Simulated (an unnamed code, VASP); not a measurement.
FeIBr: VASP beside the unnamed code

INCAR

```
PREC = Accurate
ENCUT = 520
EDIFF = 1E-6
ISMEAR = -1
SIGMA = 0.02
LREAL = F
LASPH = T
NELM = 80
ALGO = Normal
ISIF = 2
LWAVE = F
LCHARG = T
LDIPOL = T
IDIPOL = 3
DIPOL = 0.5 0.5 0.300
GGA = PE
LELF = T
LVHAR = T
LVACPOTAV = T
NBANDS = 18
```

KPOINTS

```
Automatic mesh
0
Gamma
  12 12 1
```

Contents of POSCAR:

```
FeIBr
1.0
    3.7341909416      0.0000000000      0.0000000000
   -1.8670954708      3.2339042180      0.0000000000
    0.0000000000      0.0000000000     30.0400842064
Fe Br I
1 1 1
Direct
    0.0000000000      0.0000000000      0.3006199479
    0.3333333333      0.6666666667      0.3450613275
    0.6666666667      0.3333333333      0.2531178029
```

Input for the unnamed code:

```yaml
crystal:
  lattice:
    - [3.7341909416, 0.0, 0.0]
    - [-1.8670954708, 3.233904218, 0.0]
    - [0.0, 0.0, 30.0400842064]
  atoms:
    - { symbol: Fe, position: [0.0, 0.0, 0.3006199479] }
    - { symbol: Br, position: [0.3333333333, 0.6666666667, 0.3450613275] }
    - { symbol: I, position: [0.6666666667, 0.3333333333, 0.2531178029] }
  periodic: [true, true, false]
kpoints:
  mp_grid: { grid: [12, 12, 1] }
  band_path:
    path:
      - [0, 0, 0]
      - [0.5, 0, 0]
      - [0.3333333333333, 0.3333333333333, 0]
      - [0, 0, 0]
    npoints: 10
hamiltonian:
  xc: pbe
scf:
  occupations: { method: fermi_dirac, width: 0.02 }
  n_extra_bands: 4
output:
  forces: true
  stress: true
  eigenvalues: true
```

Alike in both runs: task single point; functional PBE; k mesh 12 × 12 × 1; occupations fermi-dirac, width 0.02 eV; no spin polarisation.

|  | VASP | unnamed code |
| --- | --- | --- |
| version | VASP 6.6.1 | unnamed code |
| potentials or method | VASP PAW PBE potentials, release 64 (Fe, Br, I) | plane waves, PAW |
| plane-wave cutoff (eV) | 520 | 420 |
| valence electrons in the cell | 22 | 40 |

VASP gave:

```
rms of the force components (eV/Å) : 0.173
```

**Question.** Which values does the unnamed code return?

**Answer.** rms of the force components (eV/Å): 0.175.

Atom by atom the forces differ by 0.004 eV/Å (rms over components). VASP's potentials hold 22 valence electrons a cell and the unnamed code's 40, so a difference there can come from the potentials and not from the codes.

Spin-orbit coupling is off throughout.

Cost of the runs:

- unnamed code: 16 s of wall time on 4 threads of an Arm Neoverse N1, started by `dft run input.yaml --threads 4 --pin off --max-ram 5529MiB --backend cpu --events-out ev --progress --plain --runs-dir out`.

Each run was timed once on a shared host, so it is rough. A run may also have computed things that aren't shown. The unnamed code was a development build.
